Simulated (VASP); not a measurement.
# BeBr (Pm-3m) in VASP: a series of runs

BeBr is run at these levels: PBE, RPBE; tasks: relaxation of cell and atoms, single point.

Program: VASP 6.6.1. These are calculated values, not measurements. Logs are shortened: lines on timing, memory, paths and dates and some standing lists are left out, and cuts for length are marked.

**1. The cell of the first run**

It takes space group Pm-3m (No. 221, cubic). The conventional cell has a = 3.488 Å, b = 3.488 Å, c = 3.488 Å, α = 90.00°, β = 90.00°, γ = 90.00°. Be (site symmetry m-3m) has 8 Br at 3.02 Å and 6 Be at 3.49 Å within 4.0 Å. Br (site symmetry m-3m) has 8 Be at 3.02 Å and 6 Br at 3.49 Å within 4.0 Å.

**2. Relaxation of cell and atoms, PBE**

Contents of INCAR:

```
PREC     = Accurate       # precision mode
ENCUT    = 600            # plane-wave cutoff, eV
EDIFF    = 1E-7           # SCF threshold, eV
ISMEAR   = -1             # smearing method
SIGMA    = 0.005          # smearing width, eV
LREAL    = False          # projectors in reciprocal space
LASPH    = True           # aspherical terms in the spheres
NELM     = 120            # most SCF steps
ALGO     = Normal         # electronic algorithm
ISIF     = 3              # what is computed and relaxed
LWAVE    = False          # write WAVECAR
LCHARG   = False          # write CHGCAR
GGA      = PE             # functional
IBRION   = 2              # ionic algorithm
NSW      = 60             # ionic steps
EDIFFG   = -0.01          # ionic threshold
GGA_COMPAT= False        
NELMIN   = 4
```

Contents of KPOINTS:

```
Automatic mesh
0
Gamma
  5 5 5
```

Contents of POSCAR:

```
BeBr
1.0
    3.4884240000      0.0000000000      0.0000000000
    0.0000000000      3.4884240000      0.0000000000
    0.0000000000      0.0000000000      3.4884240000
Be Br
1 1
Direct
    0.0000000000      0.0000000000      0.0000000000
    0.5000000000      0.5000000000      0.5000000000
```

Potentials or basis: VASP PAW PBE potentials, release 64 (Be, Br).

Command:

```console
cat potpaw_PBE.64/Be/POTCAR potpaw_PBE.64/Br/POTCAR > POTCAR
mpirun -np 1 vasp_std > vasp.out
```

OUTCAR:

```text
PREC = Accurate
   ENCUT = 600
   EDIFF = 1E-7
   ISMEAR = -1
   LREAL = False
   LASPH = True
   NELM = 120
   ISIF = 3
   GGA = PE
   IBRION = 2
   NSW = 60
   EDIFFG = -0.01
   NELMIN = 4

 ion  position               nearest neighbor table
   1  0.000  0.000  0.000-
   2  0.500  0.500  0.500-

  LATTYP: Found a simple cubic cell.
 ALAT       =     3.4884240000

  Lattice vectors:

 A1 = (   3.4884240000,   0.0000000000,   0.0000000000)
 A2 = (   0.0000000000,   3.4884240000,   0.0000000000)
 A3 = (   0.0000000000,   0.0000000000,   3.4884240000)

Analysis of symmetry for initial positions (statically):
=====================================================================
 Subroutine PRICEL returns:
 Original cell was already a primitive cell.

 Routine SETGRP: Setting up the symmetry group for a
 simple cubic supercell.

 Subroutine GETGRP returns: Found 48 space group operations
 (whereof 48 operations were pure point group operations)
 out of a pool of 48 trial point group operations.

The static configuration has the point symmetry O_h .

Analysis of symmetry for dynamics (positions and initial velocities):
=====================================================================
 Subroutine PRICEL returns:
 Original cell was already a primitive cell.

 Routine SETGRP: Setting up the symmetry group for a
 simple cubic supercell.

 Subroutine GETGRP returns: Found 48 space group operations
 (whereof 48 operations were pure point group operations)
 out of a pool of 48 trial point group operations.

The dynamic configuration has the point symmetry O_h .

 Subroutine INISYM returns: Found 48 space group operations
 (whereof 48 operations are pure point group operations),
 and found     1 'primitive' translations

----------------------------------------------------------------------------------------

                                     Primitive cell

  volume of cell :      42.4510

  direct lattice vectors                    reciprocal lattice vectors
     3.488424000  0.000000000  0.000000000     0.286662401  0.000000000  0.000000000
     0.000000000  3.488424000  0.000000000     0.000000000  0.286662401  0.000000000
     0.000000000  0.000000000  3.488424000     0.000000000  0.000000000  0.286662401

  length of vectors
     3.488424000  3.488424000  3.488424000     0.286662401  0.286662401  0.286662401

  position of ions in fractional coordinates (direct lattice)
     0.000000000  0.000000000  0.000000000
     0.500000000  0.500000000  0.500000000

  ion indices of the primitive-cell ions
   primitive index   ion index
                 1           1
                 2           2

----------------------------------------------------------------------------------------

 KPOINTS: Automatic mesh

Automatic generation of k-mesh.
 Grid dimensions read from file:
 generate k-points for:    5    5    5

 Generating k-lattice:

  Cartesian coordinates                     Fractional coordinates (reciprocal lattice)
     0.057332480  0.000000000  0.000000000     0.200000000  0.000000000  0.000000000
     0.000000000  0.057332480  0.000000000     0.000000000  0.200000000  0.000000000
     0.000000000  0.000000000  0.057332480     0.000000000  0.000000000  0.200000000

  Length of vectors
     0.057332480  0.057332480  0.057332480

  Shift w.r.t. Gamma in fractional coordinates (k-lattice)
     0.000000000  0.000000000  0.000000000

 Subroutine IBZKPT returns following result:
 ===========================================

 Found     10 irreducible k-points:

 Following reciprocal coordinates:
            Coordinates               Weight
  0.000000  0.000000  0.000000      1.000000
  0.200000  0.000000  0.000000      6.000000
  0.400000  0.000000  0.000000      6.000000
  0.200000  0.200000  0.000000     12.000000
  0.400000  0.200000  0.000000     24.000000
  0.400000  0.400000  0.000000     12.000000
  0.200000  0.200000  0.200000      8.000000
  0.400000  0.200000  0.200000     24.000000
  0.400000  0.400000  0.200000     24.000000
  0.400000  0.400000  0.400000      8.000000
   k-points           NKPTS =     10   k-points in BZ     NKDIM =     10   number of bands    NBANDS=      8
   number of dos      NEDOS =    301   number of ions     NIONS =      2
   total plane-waves  NPLWV =  21952
   dimension x,y,z NGX =    28 NGY =   28 NGZ =   28
   dimension x,y,z NGXF=    56 NGYF=   56 NGZF=   56
   ions per type =               1   1
   NGX,Y,Z   is equivalent  to a cutoff of  13.34, 13.34, 13.34 a.u.
   NGXF,Y,Z  is equivalent  to a cutoff of  26.69, 26.69, 26.69 a.u.
 SYSTEM =  unknown system
   PREC   = accura    normal or accurate (medium, high low for compatibility)
   ISTART =      0    job   : 0-new  1-cont  2-samecut
   ICHARG =      2    charge: 1-file 2-atom 10-const
   ISPIN  =      1    spin polarized calculation?
   LNONCOLLINEAR =      F non collinear calculations
   LSORBIT =      F    spin-orbit coupling
   LASPH  =      T    aspherical Exc in radial PAW
   ENCUT  =  600.0 eV  44.10 Ry    6.64 a.u.   6.97  6.97  6.97*2*pi/ulx,y,z
   NELM   =    120;   NELMIN=  4; NELMDL= -5     # of ELM steps
   EDIFF  = 0.1E-06   stopping-criterion for ELM
   LREAL  =      F    real-space projection
   EDIFFG = -.1E-01   stopping-criterion for IOM
   NSW    =     60    number of steps for IOM
   IBRION =      2    ionic relax: 0-MD 1-quasi-New 2-CG
   NFREE  =      1    steps in history (QN), initial steepest desc. (CG)
   ISIF   =      3    stress and relaxation
   ISYM   =      2    0-nonsym 1-usesym 2-fastsym
   POTIM  = 0.5000    time-step for ionic-motion
   TEBEG  =    0.0;   TEEND  =   0.0 temperature during run
   PSTRESS=    0.0 pullay stress
   NELECT =       9.0000    total number of electrons
   NUPDOWN=      -1.0000    fix difference up-down
   EMIN   =  10.00;   EMAX   =-10.00  energy-range for DOS
   EFERMI =   0.00;   METHOD = LEGACY
   ISMEAR =    -1;   SIGMA  =   0.01  broadening in eV -4-tet -1-fermi 0-gaus
   EFERMI_NEDOS =   21; number of points for ismear=-14 and -15
   IALGO  =     38    algorithm
   IMIX   =      4    mixing-type and parameters
     AMIX     =   0.40;   BMIX     =  1.00
     AMIX_MAG =   1.60;   BMIX_MAG =  1.00
  volume/ion in A,a.u.               =      21.23       143.24
  Fermi-wavevector in a.u.,A,eV,Ry     =   0.976172  1.844698 12.965155  0.952912
  Thomas-Fermi vector in A             =   2.106770
   LORBIT       =      0    0 simple, 1 ext, 2 COOP (PROOUT), +10 PAW based schemes
   GGA     = PE    functional components
   LHFCALC =     F    Hartree Fock is set to
   AEXX    =    0.0000 exact exchange contribution
   IVDW    =     0    specifies the selected vdW correction
   LEPSILON=     F    determine dielectric tensor
   LRPA    =     F    only Hartree local field effects (RPA)
 conjugate gradient relaxation of ions
 non-spin polarized calculation
  energy-cutoff  :      600.00
  volume of cell :       42.45
 maximum number of plane-waves:      1423
 NGX is ok and might be reduce to    28

--------------------------------------- Ionic step        1  -------------------------------------------

 number of electron       8.9999997 magnetization

 Free energy of the ion-electron system (eV)
  ---------------------------------------------------
  ext. energy  EPLUGINS =         0.00000000
  ---------------------------------------------------
  free energy    TOTEN  =        -3.72330949 eV

  energy without entropy =       -3.72314321  energy(sigma->0) =       -3.72322635

------------------------ aborting loop because EDIFF is reached ----------------------------------------

  FORCE on cell =-STRESS in cart. coord.  units (eV):
  Direction    XX          YY          ZZ          XY          YZ          ZX
  --------------------------------------------------------------------------------------
  -------------------------------------------------------------------------------------
  Total       -1.0824810     -1.0824810     -1.0824810     -0.0000000      0.0000000      0.0000000
  in kB      -40.8547994    -40.8547994    -40.8547994     -0.0000000      0.0000000      0.0000000
  external PRESSURE =     -40.8547994 kB  Pullay stress =       0.0000000 kB
[... 129 lines left out ...]
  energy  without entropy=       -3.8798667221  energy(sigma->0) =       -3.88024697

--------------------------------------- Ionic step        5  -------------------------------------------

 number of electron       9.0000002 magnetization

 E-fermi :   5.8473     XC(G=0):  -9.9491

 val. band max:        5.8425591075   @ k =   0.4000   0.4000   0.4000
 cond. band min:       6.4347436735   @ k =   0.4000   0.0000   0.0000
 fundamental gap:      0.5921845660
 Fermi energy:         5.8472504556

 k-point     1 :       0.0000    0.0000    0.0000
  band No.  band energies     occupation
      1     -12.1650      2.00000
      2       2.1961      2.00000
      3       2.1961      2.00000
      4       2.1961      2.00000
      5       3.8418      2.00000
      6      10.3258      0.00000
      7      10.3258      0.00000
      8      12.6522      0.00000
[... 130 lines left out ...]
  energy  without entropy=       -3.8819188752  energy(sigma->0) =       -3.88229912

--------------------------------------- Ionic step        6  -------------------------------------------

 number of electron       9.0000002 magnetization

 Free energy of the ion-electron system (eV)
  ---------------------------------------------------
  ext. energy  EPLUGINS =         0.00000000
  ---------------------------------------------------
  free energy    TOTEN  =        -3.88275176 eV

  energy without entropy =       -3.88199127  energy(sigma->0) =       -3.88237151

 E-fermi :   5.8116     XC(G=0):  -9.9293

 val. band max:        5.8069030566   @ k =   0.4000   0.4000   0.4000
 cond. band min:       6.3752953571   @ k =   0.4000   0.0000   0.0000
 fundamental gap:      0.5683923006
 Fermi energy:         5.8115944047

 k-point     1 :       0.0000    0.0000    0.0000
  band No.  band energies     occupation
      1     -12.1842      2.00000
      2       2.1538      2.00000
      3       2.1538      2.00000
      4       2.1538      2.00000
      5       3.7757      2.00000
      6      10.2880      0.00000
      7      10.2880      0.00000
      8      12.5730      0.00000
[... 126 lines left out ...]
  FREE ENERGIE OF THE ION-ELECTRON SYSTEM (eV)
  ---------------------------------------------------
  free  energy   TOTEN  =        -3.8827517578 eV

  energy  without entropy=       -3.8819912714  energy(sigma->0) =       -3.88237151

 reached required accuracy - stopping structural energy minimisation
```

Wall time 25 s (1 thread of Intel Xeon 8481C, shared host); peak memory 0.16 GiB.

What came out:

* Free energy: -3.8828 eV
* Relaxed volume: 16.88 Å³/atom
* Relaxed cell: a = 3.232 Å, b = 3.232 Å, c = 3.232 Å, α = 90.00°, β = 90.00°, γ = 90.00°
* Space group after relaxing (to 0.1 Å): Pm-3m (No. 221)
* Energy gained by relaxing: 79.7 meV/atom
* Ionic steps: 6
* Pressure after relaxing: -0.1 GPa
* Band gap on the k mesh: zero (an odd number of electrons rules out a gap without spin polarisation)

The path:
```
step  energy change (eV)  largest force (eV/Å)  pressure (GPa)  volume (Å³)
   1              0.0000                0.0000           -4.09        42.45
   2             -0.0613                0.0000           -1.81        39.21
   3             -0.0966                0.0000           -4.75        37.55
   4             -0.1573                0.0000           -1.04        34.37
   5             -0.1594                0.0000            0.21        33.60
   6             -0.1594                0.0000           -0.07        33.76
```

Final structure:
```xyz
2
Lattice="3.2321 0.0000 0.0000 0.0000 3.2321 0.0000 0.0000 0.0000 3.2321" Properties=species:S:1:pos:R:3 pbc="T T T"
Be    0.0000    0.0000    0.0000
Br    1.6161    1.6161    1.6161
```

Caveat: the k points lie up to 0.39 Å⁻¹ apart in the final cell, too coarse for converged energies and pressures of a metal; the volume moved by over 15 % at a fixed basis, so the end points are rough; an odd number of electrons without spin polarisation forces a metal; a magnetic or distorted state may lie lower.

[end of part 1 of 2]

The gap in the log of VASP goes by the Fermi energy; the results here count the filled bands.